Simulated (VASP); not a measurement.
# RaS (P6_3/mmc) in VASP: single point with HSE06

Aim: the single point of RaS with HSE06.

Program: VASP 6.6.1. These are calculated values, not measurements. Logs are shortened: lines on timing, memory, paths and dates and some standing lists are left out, and cuts for length are marked.

## Step 1: The cell of the first run

Symmetry: P6_3/mmc, No. 194, hexagonal system. Conventional cell: a = 4.570 Å, b = 4.570 Å, c = 8.051 Å, α = 90.00°, β = 90.00°, γ = 120.00°. Ra (site symmetry -3m) has 6 S at 3.32 Å and 8 Ra at 4.03 to 4.57 Å within 4.6 Å. S (site symmetry -6m2) has 6 Ra at 3.32 Å and 6 S at 4.57 Å within 4.6 Å.

## Step 2: Single point, HSE06

POSCAR reads:

```
RaS
1.0
    4.5701774525      0.0000000000      0.0000000000
   -2.2850887263      3.9578897736      0.0000000000
    0.0000000000      0.0000000000      8.0508199047
Ra S
2 2
Direct
    0.0000000000      0.0000000000      0.0000000000
    0.0000000000      0.0000000000      0.5000000000
    0.3333333333      0.6666666667      0.2500000000
    0.6666666667      0.3333333333      0.7500000000
```

INCAR.step1 reads:

```
ALGO = Normal ; EDIFF = 1E-5
ENCUT = 400 ; GGA = PE
GGA_COMPAT = F ; ISIF = 2
ISMEAR = 0 ; LASPH = T
LCHARG = F ; LREAL = F
LWAVE = T ; NBANDS = 24
NELM = 120 ; PREC = Accurate
SIGMA = 0.05
```

INCAR.step2 reads:

```
ALGO = Normal ; EDIFF = 1E-6
ENCUT = 400 ; GGA = PE
GGA_COMPAT = F ; HFSCREEN = 0.2079
ISIF = 2 ; ISMEAR = 0
ISTART = 1 ; LASPH = T
LCHARG = F ; LHFCALC = T
LREAL = F ; LWAVE = F
NBANDS = 24 ; NELM = 120
PREC = Accurate ; PRECFOCK = Normal
SIGMA = 0.05
```

KPOINTS reads:

```
k-points
0
Gamma
  4 4 2
```

Potentials or basis: VASP PAW PBE potentials, release 64 (Ra_sv, S).

Command:

```bash
$ cat potpaw_PBE.64/Ra_sv/POTCAR potpaw_PBE.64/S/POTCAR > POTCAR
$ cp INCAR.step1 INCAR
$ mpirun -np 1 vasp_std > vasp.out
$ cp INCAR.step2 INCAR
$ mpirun -np 1 vasp_std > vasp.out
```

OUTCAR:

```text
EDIFF = 1E-6
   ENCUT = 400
   GGA = PE
   HFSCREEN = 0.2079
   ISIF = 2
   ISMEAR = 0
   ISTART = 1
   LASPH = T
   LHFCALC = T
   LREAL = F
   NELM = 120
   PREC = Accurate
   PRECFOCK = Normal

 ion  position               nearest neighbor table
   1  0.000  0.000  0.000-
   2  0.000  0.000  0.500-
   3  0.333  0.667  0.250-
   4  0.667  0.333  0.750-

  LATTYP: Found a hexagonal cell.
 ALAT       =     4.5701774525
 C/A-ratio  =     1.7615989726

  Lattice vectors:

 A1 = (   4.5701774525,   0.0000000000,   0.0000000000)
 A2 = (  -2.2850887263,   3.9578897736,   0.0000000000)
 A3 = (   0.0000000000,   0.0000000000,   8.0508199047)

Analysis of symmetry for initial positions (statically):
=====================================================================
 Subroutine PRICEL returns:
 Original cell was already a primitive cell.

 Routine SETGRP: Setting up the symmetry group for a
 hexagonal supercell.

 Subroutine GETGRP returns: Found 24 space group operations
 (whereof 12 operations were pure point group operations)
 out of a pool of 24 trial point group operations.

The static configuration has the point symmetry D_3d.
 The point group associated with its full space group is D_6h.

Analysis of symmetry for dynamics (positions and initial velocities):
=====================================================================
 Subroutine PRICEL returns:
 Original cell was already a primitive cell.

 Routine SETGRP: Setting up the symmetry group for a
 hexagonal supercell.

 Subroutine GETGRP returns: Found 24 space group operations
 (whereof 12 operations were pure point group operations)
 out of a pool of 24 trial point group operations.

The dynamic configuration has the point symmetry D_3d.
 The point group associated with its full space group is D_6h.

 Subroutine INISYM returns: Found 24 space group operations
 (whereof 12 operations are pure point group operations),
 and found     1 'primitive' translations

----------------------------------------------------------------------------------------

                                     Primitive cell

  volume of cell :     145.6253

  direct lattice vectors                    reciprocal lattice vectors
     4.570177453  0.000000000  0.000000000     0.218809884  0.126329946  0.000000000
    -2.285088726  3.957889774  0.000000000     0.000000000  0.252659891  0.000000000
     0.000000000  0.000000000  8.050819905     0.000000000  0.000000000  0.124210951

  length of vectors
     4.570177453  4.570177452  8.050819905     0.252659891  0.252659891  0.124210951

  position of ions in fractional coordinates (direct lattice)
     0.000000000  0.000000000  0.000000000
     0.000000000  0.000000000  0.500000000
     0.333333333  0.666666667  0.250000000
     0.666666667  0.333333333  0.750000000

  ion indices of the primitive-cell ions
   primitive index   ion index
                 1           1
                 2           2
                 3           3
                 4           4

----------------------------------------------------------------------------------------

 KPOINTS: k-points

Automatic generation of k-mesh.
 Grid dimensions read from file:
 generate k-points for:    4    4    2

 Generating k-lattice:

  Cartesian coordinates                     Fractional coordinates (reciprocal lattice)
     0.054702471  0.031582486  0.000000000     0.250000000  0.000000000  0.000000000
     0.000000000  0.063164973  0.000000000     0.000000000  0.250000000  0.000000000
     0.000000000  0.000000000  0.062105476     0.000000000  0.000000000  0.500000000

  Length of vectors
     0.063164973  0.063164973  0.062105476

  Shift w.r.t. Gamma in fractional coordinates (k-lattice)
     0.000000000  0.000000000  0.000000000

 Subroutine IBZKPT returns following result:
 ===========================================

 Found      8 irreducible k-points:

 Following reciprocal coordinates:
            Coordinates               Weight
  0.000000  0.000000  0.000000      1.000000
  0.250000 -0.000000  0.000000      6.000000
  0.500000 -0.000000  0.000000      3.000000
  0.250000  0.250000  0.000000      6.000000
  0.000000  0.000000  0.500000      1.000000
  0.250000 -0.000000  0.500000      6.000000
  0.500000 -0.000000  0.500000      3.000000
  0.250000  0.250000  0.500000      6.000000
   k-points           NKPTS =      8   k-points in BZ     NKDIM =     32   number of bands    NBANDS=     24
   number of dos      NEDOS =    301   number of ions     NIONS =      4
   total plane-waves  NPLWV =  48600
   dimension x,y,z NGX =    30 NGY =   30 NGZ =   54
   dimension x,y,z NGXF=    60 NGYF=   60 NGZF=  108
   ions per type =               2   2
   NGX,Y,Z   is equivalent  to a cutoff of  10.91, 10.91, 11.15 a.u.
   NGXF,Y,Z  is equivalent  to a cutoff of  21.83, 21.83, 22.30 a.u.
 SYSTEM =  unknown system
   PREC   = accura    normal or accurate (medium, high low for compatibility)
   ISTART =      1    job   : 0-new  1-cont  2-samecut
   ICHARG =      0    charge: 1-file 2-atom 10-const
   ISPIN  =      1    spin polarized calculation?
   LNONCOLLINEAR =      F non collinear calculations
   LSORBIT =      F    spin-orbit coupling
   LASPH  =      T    aspherical Exc in radial PAW
   ENCUT  =  400.0 eV  29.40 Ry    5.42 a.u.   7.45  7.45 13.13*2*pi/ulx,y,z
   NELM   =    120;   NELMIN=  2; NELMDL=  0     # of ELM steps
   EDIFF  = 0.1E-05   stopping-criterion for ELM
   LREAL  =      F    real-space projection
   EDIFFG = 0.1E-04   stopping-criterion for IOM
   NSW    =      0    number of steps for IOM
   IBRION =     -1    ionic relax: 0-MD 1-quasi-New 2-CG
   NFREE  =      0    steps in history (QN), initial steepest desc. (CG)
   ISIF   =      2    stress and relaxation
   ISYM   =      3    0-nonsym 1-usesym 2-fastsym
   POTIM  = 0.5000    time-step for ionic-motion
   TEBEG  =    0.0;   TEEND  =   0.0 temperature during run
   PSTRESS=    0.0 pullay stress
   NELECT =      32.0000    total number of electrons
   NUPDOWN=      -1.0000    fix difference up-down
   EMIN   =  10.00;   EMAX   =-10.00  energy-range for DOS
   EFERMI =   0.00;   METHOD = LEGACY
   ISMEAR =     0;   SIGMA  =   0.05  broadening in eV -4-tet -1-fermi 0-gaus
   EFERMI_NEDOS =   21; number of points for ismear=-14 and -15
   IALGO  =     38    algorithm
   IMIX   =      1    mixing-type and parameters
     AMIX     =   0.40;   BMIX     =  1.00
     AMIX_MAG =   1.60;   BMIX_MAG =  1.00
  volume/ion in A,a.u.               =      36.41       245.68
  Fermi-wavevector in a.u.,A,eV,Ry     =   0.987899  1.866858 13.278529  0.975944
  Thomas-Fermi vector in A             =   2.119386
   LORBIT       =      0    0 simple, 1 ext, 2 COOP (PROOUT), +10 PAW based schemes
   GGA     = PE    functional components
   LHFCALC =     T    Hartree Fock is set to
   PRECFOCK=normal    Normal, Fast or Accurate (Low or Medium for compatibility)
   ENCUT4O =  -1.0   cutoff for four orbital integrals eV
   NKREDX  =     1    reduce k-point grid by
   NKREDY  =     1    reduce k-point grid by
   NKREDZ  =     1    reduce k-point grid by
   AEXX    =    0.2500 exact exchange contribution
   HFSCREEN=    0.2079 screening length (either q_TF or 0.3 A-1)
   HFSCREENC=   0.2079 screening length for correlation (either q_TF or 0.3 A-1)
   ENCUTFOCK=  -1.0 apply spherical cutoff to Coloumb kernel
   IVDW    =     0    specifies the selected vdW correction
   LEPSILON=     F    determine dielectric tensor
   LRPA    =     F    only Hartree local field effects (RPA)
 non-spin polarized calculation
 Gauss-broadening in eV      SIGMA  =   0.05
  energy-cutoff  :      400.00
  volume of cell :      145.63
 maximum number of plane-waves:      2666
 NGX is ok and might be reduce to    30
  NGX = 24; NGY = 24; NGZ = 40

 number of electron      32.0000007 magnetization

 Free energy of the ion-electron system (eV)
  ---------------------------------------------------
  ext. energy  EPLUGINS =         0.00000000
  ---------------------------------------------------
  free energy    TOTEN  =       -21.10580825 eV

  energy without entropy =      -21.10580825  energy(sigma->0) =      -21.10580825

 E-fermi :   1.8051     XC(G=0):  -7.1270

 val. band max:        1.4984784998   @ k =   0.0000   0.0000   0.0000
 cond. band min:       5.0242215398   @ k =   0.0000   0.0000   0.0000
 fundamental gap:      3.5257430400
 Fermi energy:         1.8051451261

 k-point     1 :       0.0000    0.0000    0.0000
  band No.  band energies     occupation
      1     -28.3651      2.00000
      2     -28.3072      2.00000
      3     -11.0212      2.00000
      4      -9.7967      2.00000
      5      -8.9146      2.00000
      6      -8.9146      2.00000
[... 16 lines left out ...]
     23       7.8236      0.00000
     24       8.7949      0.00000

 k-point     2 :       0.2500   -0.0000    0.0000
  band No.  band energies     occupation
      1     -28.3525      2.00000
      2     -28.2960      2.00000
      3     -10.7304      2.00000
      4     -10.3362      2.00000
      5      -9.0759      2.00000
      6      -8.9979      2.00000
[... 16 lines left out ...]
     23       8.5865      0.00000
     24       9.2754      0.00000

 k-point     3 :       0.5000   -0.0000    0.0000
  band No.  band energies     occupation
      1     -28.3396      2.00000
      2     -28.2847      2.00000
      3     -10.8235      2.00000
      4      -9.6751      2.00000
      5      -9.6635      2.00000
      6      -9.3543      2.00000
[... 16 lines left out ...]
     23       9.8608      0.00000
     24       9.9971      0.00000

 k-point     4 :       0.2500    0.2500    0.0000
  band No.  band energies     occupation
      1     -28.3397      2.00000
      2     -28.2847      2.00000
      3     -10.5801      2.00000
      4     -10.3210      2.00000
      5      -9.5164      2.00000
      6      -9.2438      2.00000
[... 16 lines left out ...]
     23       9.4760      0.00000
     24       9.5340      0.00000

 k-point     5 :       0.0000    0.0000    0.5000
  band No.  band energies     occupation
      1     -28.3364      2.00000
      2     -28.3364      2.00000
      3     -10.5216      2.00000
      4     -10.5216      2.00000
      5      -8.8406      2.00000
      6      -8.8406      2.00000
[... 16 lines left out ...]
     23       7.7085      0.00000
     24       7.7085      0.00000

 k-point     6 :       0.2500   -0.0000    0.5000
  band No.  band energies     occupation
      1     -28.3244      2.00000
      2     -28.3244      2.00000
      3     -10.4552      2.00000
      4     -10.4552      2.00000
      5      -9.1726      2.00000
      6      -9.1726      2.00000
[... 16 lines left out ...]
     23       8.1920      0.00000
     24       8.1920      0.00000

 k-point     7 :       0.5000   -0.0000    0.5000
  band No.  band energies     occupation
      1     -28.3123      2.00000
      2     -28.3123      2.00000
      3     -10.4602      2.00000
      4     -10.4602      2.00000
      5      -9.2078      2.00000
      6      -9.2078      2.00000
[... 16 lines left out ...]
     23       9.6406      0.00000
     24       9.6406      0.00000

 k-point     8 :       0.2500    0.2500    0.5000
  band No.  band energies     occupation
      1     -28.3123      2.00000
      2     -28.3123      2.00000
      3     -10.4117      2.00000
      4     -10.4117      2.00000
      5      -9.2202      2.00000
      6      -9.2202      2.00000
[... 16 lines left out ...]
     23       9.5234      0.00000
     24       9.5234      0.00000

------------------------ aborting loop because EDIFF is reached ----------------------------------------

  FORCE on cell =-STRESS in cart. coord.  units (eV):
  Direction    XX          YY          ZZ          XY          YZ          ZX
  --------------------------------------------------------------------------------------
  -------------------------------------------------------------------------------------
  Total       -0.5017062     -0.5017062     -0.7099639      0.0000000     -0.0000000      0.0000000
  in kB       -5.5197978     -5.5197978     -7.8110597      0.0000000     -0.0000000      0.0000000
  external PRESSURE =      -6.2835518 kB  Pullay stress =       0.0000000 kB

 VOLUME and BASIS-vectors are now :
 -----------------------------------------------------------------------------
  energy-cutoff  :      400.00
  volume of cell :      145.63
      direct lattice vectors                 reciprocal lattice vectors
     4.570177453  0.000000000  0.000000000     0.218809884  0.126329946  0.000000000
    -2.285088726  3.957889774  0.000000000     0.000000000  0.252659891  0.000000000
     0.000000000  0.000000000  8.050819905     0.000000000  0.000000000  0.124210951

 POSITION                                       TOTAL-FORCE (eV/Angst)
 -----------------------------------------------------------------------------------
      0.00000      0.00000      0.00000        -0.000000      0.000000      0.000000
      0.00000      0.00000      4.02541        -0.000000      0.000000      0.000000
     -0.00000      2.63859      2.01270         0.000000      0.000000      0.000000
      2.28509      1.31930      6.03811        -0.000000      0.000000      0.000000
 -----------------------------------------------------------------------------------
    total drift:                                0.000000     -0.000000     -0.000004

  FREE ENERGIE OF THE ION-ELECTRON SYSTEM (eV)
  ---------------------------------------------------
  free  energy   TOTEN  =       -21.1058082455 eV

  energy  without entropy=      -21.1058082455  energy(sigma->0) =      -21.10580825
```

Run time: 16 min. Hardware: 1 thread of AMD EPYC 7R43 (Zen 3), shared host; peak memory 0.31 GiB.

Results:

* Free energy: -21.1058 eV
* Pressure: -0.6 GPa
* Band gap on the k mesh: 3.53 eV

Stress tensor (GPa, compression positive):
```
-0.55  0.00  0.00
 0.00 -0.55  0.00
 0.00  0.00 -0.78
```

Levels at points of the mesh, in eV from the valence-band top:
```tsv
k point	band 13	band 14	band 15	band 16	band 17	band 18	band 19	band 20
(0.00, 0.00, 0.00)	-0.80	-0.13	0.00	0.00	3.53	4.03	5.58	5.58
(0.50, 0.00, 0.00)	-0.93	-0.32	-0.13	-0.02	3.59	5.13	6.64	6.96
(0.00, 0.00, 0.50)	-0.43	-0.43	-0.43	-0.43	5.13	5.13	5.63	5.63
(0.50, 0.00, 0.50)	-0.67	-0.67	-0.49	-0.49	4.61	4.61	6.60	6.60
```

Caveat: the PAW data sets were made with another functional, which shifts forces and pressure a little; spin-orbit coupling is left out, which moves the levels of the heavy elements. A k mesh can miss the band edges.
